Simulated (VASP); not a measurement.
# Al2As5 (P4mm) in VASP: relaxation of cell and atoms with PBE

Aim: the relaxation of cell and atoms of Al2As5 with PBE.

Everything below comes from runs of VASP 6.6.1. Logs are shortened: lines on timing, memory, paths and dates and some standing lists are left out, and cuts for length are marked.

### Step 1. The cell of the first run

The structure is tetragonal, space group P4mm (No. 99). Conventional cell: a = 5.416 Å, b = 5.416 Å, c = 6.121 Å, α = 90.00°, β = 90.00°, γ = 90.00°. Al (site symmetry 2mm) has 4 As at 2.51 Å within 3.3 Å. Within 2.9 Å of As (site symmetry m) lie 3 As at 2.17 to 2.52 Å and 2 Al at 2.51 Å. Within 3.3 Å of As (site symmetry 4mm) lie 4 As at 2.52 Å.

The cell was generated, and may not be a known phase.

### Step 2. Relaxation of cell and atoms, PBE

Contents of INCAR:

```
SYSTEM = Al2As5
PREC = Accurate
ENCUT = 500
EDIFF = 1E-7
ISMEAR = 0
SIGMA = 0.2
LREAL = .FALSE.
LASPH = .TRUE.
NELM = 120
ALGO = Normal
ISIF = 3
LWAVE = .FALSE.
LCHARG = .FALSE.
GGA = PE
IBRION = 2
NSW = 36
EDIFFG = -0.08
GGA_COMPAT = .FALSE.
NELMIN = 4
```

Contents of KPOINTS:

```
regular mesh
0
G
  3 3 3
  0 0 0
```

Contents of POSCAR:

```
Al2As5
1.0
    5.4157527000      0.0000000000      0.0000000000
    0.0000000000      5.4157527000      0.0000000000
    0.0000000000      0.0000000000      6.1212706200
Al As
2 5
Direct
    0.5000000000      0.0000000000      0.4508229800
    0.0000000000      0.5000000000      0.4508229800
    0.7992711000      0.7992711000      0.1934347100
    0.2007289000      0.2007289000      0.1934347100
    0.2007289000      0.7992711000      0.1934347100
    0.7992711000      0.2007289000      0.1934347100
    0.5000000000      0.5000000000      0.0216110400
```

Potentials or basis: VASP PAW PBE potentials, release 64 (Al, As).

Launch:

```
$ cat potpaw_PBE.64/Al/POTCAR potpaw_PBE.64/As/POTCAR > POTCAR
$ mpirun -np 1 vasp_std > vasp.out
```

OUTCAR:

```text
SYSTEM = Al2As5
   PREC = Accurate
   ENCUT = 500
   EDIFF = 1E-7
   ISMEAR = 0
   LREAL = .FALSE.
   LASPH = .TRUE.
   NELM = 120
   ISIF = 3
   GGA = PE
   IBRION = 2
   NSW = 36
   EDIFFG = -0.08
   NELMIN = 4

 ion  position               nearest neighbor table
   1  0.500  0.000  0.451-   3 2.51   4 2.51   5 2.51   6 2.51
   2  0.000  0.500  0.451-   3 2.51   4 2.51   5 2.51   6 2.51
   3  0.799  0.799  0.193-   5 2.17   6 2.17   1 2.51   2 2.51   7 2.52
   4  0.201  0.201  0.193-   5 2.17   6 2.17   1 2.51   2 2.51   7 2.52
   5  0.201  0.799  0.193-   3 2.17   4 2.17   1 2.51   2 2.51   7 2.52
   6  0.799  0.201  0.193-   3 2.17   4 2.17   1 2.51   2 2.51   7 2.52
   7  0.500  0.500  0.022-   3 2.52   4 2.52   5 2.52   6 2.52

  LATTYP: Found a simple tetragonal cell.
 ALAT       =     5.4157527000
 C/A-ratio  =     1.1302714432

  Lattice vectors:

 A1 = (   5.4157527000,   0.0000000000,   0.0000000000)
 A2 = (   0.0000000000,   5.4157527000,   0.0000000000)
 A3 = (   0.0000000000,   0.0000000000,   6.1212706200)

Analysis of symmetry for initial positions (statically):
=====================================================================
 Subroutine PRICEL returns:
 Original cell was already a primitive cell.

 Routine SETGRP: Setting up the symmetry group for a
 simple tetragonal supercell.

 Subroutine GETGRP returns: Found  8 space group operations
 (whereof  8 operations were pure point group operations)
 out of a pool of 16 trial point group operations.

The static configuration has the point symmetry C_4v.

Analysis of symmetry for dynamics (positions and initial velocities):
=====================================================================
 Subroutine PRICEL returns:
 Original cell was already a primitive cell.

 Routine SETGRP: Setting up the symmetry group for a
 simple tetragonal supercell.

 Subroutine GETGRP returns: Found  8 space group operations
 (whereof  8 operations were pure point group operations)
 out of a pool of 16 trial point group operations.

The dynamic configuration has the point symmetry C_4v.

 Subroutine INISYM returns: Found  8 space group operations
 (whereof  8 operations are pure point group operations),
 and found     1 'primitive' translations

----------------------------------------------------------------------------------------

                                     Primitive cell

  volume of cell :     179.5392

  direct lattice vectors                    reciprocal lattice vectors
     5.415752700  0.000000000  0.000000000     0.184646540  0.000000000  0.000000000
[... 96 lines left out ...]
     AMIX     =   0.40;   BMIX     =  1.00
     AMIX_MAG =   1.60;   BMIX_MAG =  1.00
  volume/ion in A,a.u.               =      25.65       173.08
  Fermi-wavevector in a.u.,A,eV,Ry     =   0.911610  1.722693 11.306883  0.831032
  Thomas-Fermi vector in A             =   2.035909
   LORBIT       =      0    0 simple, 1 ext, 2 COOP (PROOUT), +10 PAW based schemes
   GGA     = PE    functional components
   LHFCALC =     F    Hartree Fock is set to
   AEXX    =    0.0000 exact exchange contribution
   IVDW    =     0    specifies the selected vdW correction
   LEPSILON=     F    determine dielectric tensor
   LRPA    =     F    only Hartree local field effects (RPA)
 conjugate gradient relaxation of ions
 non-spin polarized calculation
 Gauss-broadening in eV      SIGMA  =   0.20
  energy-cutoff  :      500.00
  volume of cell :      179.54
 maximum number of plane-waves:      4574
 NGX is ok and might be reduce to    40

--------------------------------------- Ionic step        1  -------------------------------------------

 number of electron      31.0000002 magnetization

 Free energy of the ion-electron system (eV)
  ---------------------------------------------------
  ext. energy  EPLUGINS =         0.00000000
  ---------------------------------------------------
  free energy    TOTEN  =       -22.51592881 eV

  energy without entropy =      -22.41218796  energy(sigma->0) =      -22.46405838

------------------------ aborting loop because EDIFF is reached ----------------------------------------

  FORCE on cell =-STRESS in cart. coord.  units (eV):
  Direction    XX          YY          ZZ          XY          YZ          ZX
  --------------------------------------------------------------------------------------
  -------------------------------------------------------------------------------------
  Total       32.8126428     32.8126428      8.1913669      0.0000000      0.0000000      0.0000000
  in kB      292.8144894    292.8144894     73.0983765      0.0000000      0.0000000      0.0000000
  external PRESSURE =     219.5757851 kB  Pullay stress =       0.0000000 kB
[... 104 lines left out ...]
  FREE ENERGIE OF THE ION-ELECTRON SYSTEM (eV)
  ---------------------------------------------------
  free  energy   TOTEN  =       -27.2961206740 eV

  energy  without entropy=      -27.2290711105  energy(sigma->0) =      -27.26259589

 E-fermi :   3.2225     XC(G=0):  -8.5963

 val. band max:        3.0984254088   @ k =   0.0000   0.0000   0.3333
 cond. band min:       3.3119687077   @ k =   0.3333   0.3333   0.3333
 fundamental gap:      0.2135432989
 Fermi energy:         3.2224728820

 k-point     1 :       0.0000    0.0000    0.0000
  band No.  band energies     occupation
      1     -10.2546      2.00000
      2      -7.5953      2.00000
      3      -7.5953      2.00000
      4      -7.0540      2.00000
      5      -5.3783      2.00000
      6      -3.6671      2.00000
[... 109 lines left out ...]
      6      -1.9322      2.00000
[... 11 lines left out ...]
     18       3.8121      0.00003
     19       4.0868      0.00000

[... ionic steps 4 to 23 ...]

--------------------------------------- Ionic step       24  -------------------------------------------

 number of electron      31.0000004 magnetization

------------------------ aborting loop because EDIFF is reached ----------------------------------------
[... 77 lines left out ...]
--------------------------------------- Ionic step       26  -------------------------------------------

 number of electron      30.9999998 magnetization

 Free energy of the ion-electron system (eV)
  ---------------------------------------------------
  ext. energy  EPLUGINS =         0.00000000
  ---------------------------------------------------
  free energy    TOTEN  =       -28.87370736 eV

  energy without entropy =      -28.78513475  energy(sigma->0) =      -28.82942105

 E-fermi :   5.6420     XC(G=0):  -9.9660

 val. band max:        5.6293530613   @ k =   0.3333   0.0000   0.3333
 cond. band min:       5.7940410019   @ k =   0.3333   0.3333   0.3333
 fundamental gap:      0.1646879406
 Fermi energy:         5.6419775128

 k-point     1 :       0.0000    0.0000    0.0000
  band No.  band energies     occupation
      1      -8.4462      2.00000
      2      -5.6055      2.00000
      3      -5.6055      2.00000
      4      -4.8564      2.00000
      5      -3.0913      2.00000
      6      -2.0253      2.00000
[... 155 lines left out ...]
  FREE ENERGIE OF THE ION-ELECTRON SYSTEM (eV)
  ---------------------------------------------------
  free  energy   TOTEN  =       -28.8737073561 eV

  energy  without entropy=      -28.7851347534  energy(sigma->0) =      -28.82942105

 reached required accuracy - stopping structural energy minimisation
```

OSZICAR:

```text
N       E                     dE             d eps       ncg     rms          rms(c)
DAV:   1     0.144562189585E+03    0.14456E+03   -0.11225E+04   228   0.125E+03
DAV:   2    -0.108143055392E+02   -0.15538E+03   -0.15068E+03   294   0.194E+02
DAV:   3    -0.228562708147E+02   -0.12042E+02   -0.11721E+02   269   0.578E+01
[... 301 lines left out ...]
DAV:   5    -0.288737099587E+02    0.43720E-04   -0.10703E-04   308   0.505E-02    0.258E-02
DAV:   6    -0.288737078741E+02    0.20845E-05   -0.90391E-06   282   0.169E-02    0.981E-03
DAV:   7    -0.288737076043E+02    0.26985E-06   -0.17678E-06   257   0.789E-03    0.227E-03
DAV:   8    -0.288737074284E+02    0.17589E-06   -0.28574E-07   238   0.271E-03    0.607E-04
DAV:   9    -0.288737073561E+02    0.72277E-07   -0.49230E-08   123   0.141E-03
  26 F= -.28873707E+02 E0= -.28829421E+02  d E =-.146343E-01
```

Wall time 10 min (1 thread of Intel Xeon 8481C, shared host); peak memory 0.27 GiB.

Results:

```
Free energy                           : -28.8737 eV
Relaxed volume                        : 20.63 Å³/atom
Relaxed cell                          : a = 6.111 Å, b = 6.111 Å, c = 3.866 Å, α = 90.00°, β = 90.00°, γ = 90.00°
Space group after relaxing (to 0.1 Å) : P4mm (No. 99)
Energy gained by relaxing             : 908.3 meV/atom
Ionic steps                           : 26
Pressure after relaxing               : -0.1 GPa
Largest force after relaxing          : 0.070 eV/Å
Band gap on the k mesh                : zero (an odd number of electrons rules out a gap without spin polarisation)
```

Forces on the atoms (eV/Å):
```
Al   0.000  0.000  0.008
Al   0.000  0.000  0.008
As  -0.003 -0.003  0.013
As   0.003  0.003  0.013
As   0.003 -0.003  0.013
As  -0.003  0.003  0.013
As   0.000  0.000 -0.070
```

The path:
```tsv
step	energy change (eV)	largest force (eV/Å)	pressure (GPa)	volume (Å³)
1	0.0000	6.3554	21.96	179.54
2	-3.1168	1.1375	-5.77	285.16
3	-4.7802	0.7714	-0.69	229.49
4	-4.7823	0.8059	-0.49	228.42
5	-4.7823	0.8401	-0.28	227.38
6	-4.8334	0.6406	-0.27	225.53
7	-4.8903	0.4316	-0.14	219.99
8	-4.9307	0.4257	-0.42	217.18
9	-5.0529	0.4126	-1.22	208.63
10	-5.3432	0.3679	-2.50	191.08
11	-6.0198	0.4054	-0.16	154.17
12	-6.2052	0.2435	-0.03	148.03
13	-6.2253	0.1843	0.42	145.51
14	-6.2370	0.2464	-2.00	150.15
15	-6.2448	0.1885	-1.11	148.27
16	-6.2630	0.1230	-0.77	147.37
17	-6.2889	0.2548	0.47	144.73
18	-6.2905	0.3167	0.91	143.92
19	-6.3014	0.3248	0.89	143.89
20	-6.3185	0.3972	1.08	143.79
21	-6.3188	0.3854	1.01	143.81
22	-6.3328	0.2920	0.40	144.78
23	-6.3430	0.1169	-0.79	146.84
24	-6.3431	0.1320	-0.68	146.65
25	-6.3487	0.1153	-0.56	146.08
26	-6.3578	0.0701	-0.11	144.38
```

Final structure:
```
Al As
1.0
     6.11126    0.00000    0.00000
     0.00000    6.11126    0.00000
     0.00000    0.00000    3.86599
Al As
2 5
Direct
  0.50000 0.00000 0.62372
  0.00000 0.50000 0.62372
  0.77957 0.77957 0.14841
  0.22043 0.22043 0.14841
  0.22043 0.77957 0.14841
  0.77957 0.22043 0.14841
  0.50000 0.50000 0.85594
```

Levels at points of the mesh, in eV from the Fermi level:
```csv
k point,band 12,band 13,band 14,band 15,band 16,band 17,band 18,band 19
"(0.00, 0.00, 0.00)",-0.82,-0.82,0.87,0.87,1.50,1.73,1.84,2.39
```

Caveat: the k points lie up to 0.54 Å⁻¹ apart in the final cell, too coarse for converged energies and pressures of a metal; the volume moved by over 15 % at a fixed basis, so the end points are rough; an odd number of electrons without spin polarisation forces a metal; a magnetic or distorted state may lie lower; the relaxation stopped at a loose force limit of 0.08 eV/Å, so its end isn't a converged minimum.

The gap in the log of VASP goes by the Fermi energy; the results here count the filled bands.